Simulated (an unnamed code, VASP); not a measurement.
YN: VASP beside the unnamed code

```
Y N
1.0
     0.00000    2.43850    2.43850
     2.43850    0.00000    2.43850
     2.43850    2.43850    0.00000
Y N
1 1
Direct
  0.00000 0.00000 0.00000
  0.50000 0.50000 0.50000
```

Alike in both runs: task single point; functional PBE; k mesh 9 × 9 × 9; occupations gaussian, width 0.1 eV; no spin polarisation.

|  | VASP | unnamed code |
| --- | --- | --- |
| version | VASP 6.6.1 | unnamed code |
| potentials or method | VASP PAW PBE potentials, release 64 (Y_sv, N), cutoff 600 eV | all-electron LAPW, scalar-relativistic |

```tsv
	VASP	unnamed code	unnamed code less VASP
gap on the k mesh at the Fermi level (eV)	0.24	0.24	+0.001
least direct gap on the mesh (eV)	0.64	0.64	+0.001
pressure (GPa)	2.7	3.0	+0.30
```

The unnamed code ran all-electron here, and VASP with PAW potentials.

Cost of the runs:

|  | VASP | unnamed code |
| --- | --- | --- |
| wall time | not given | 5 s |
| run on | 1 core | 1 thread |
| processor | AMD EPYC 9R45 (Zen 5) | Arm Neoverse V2 |
| launch command | `mpirun -np 1 vasp_std > vasp.out` | `dft run input.yaml --threads 1 --pin off --max-ram 3072MiB --backend cpu --events-out ev --progress --plain --runs-dir out` |

Each run was timed once on a shared host, so it is rough. A run may also have computed things that aren't shown. The unnamed code was a development build.
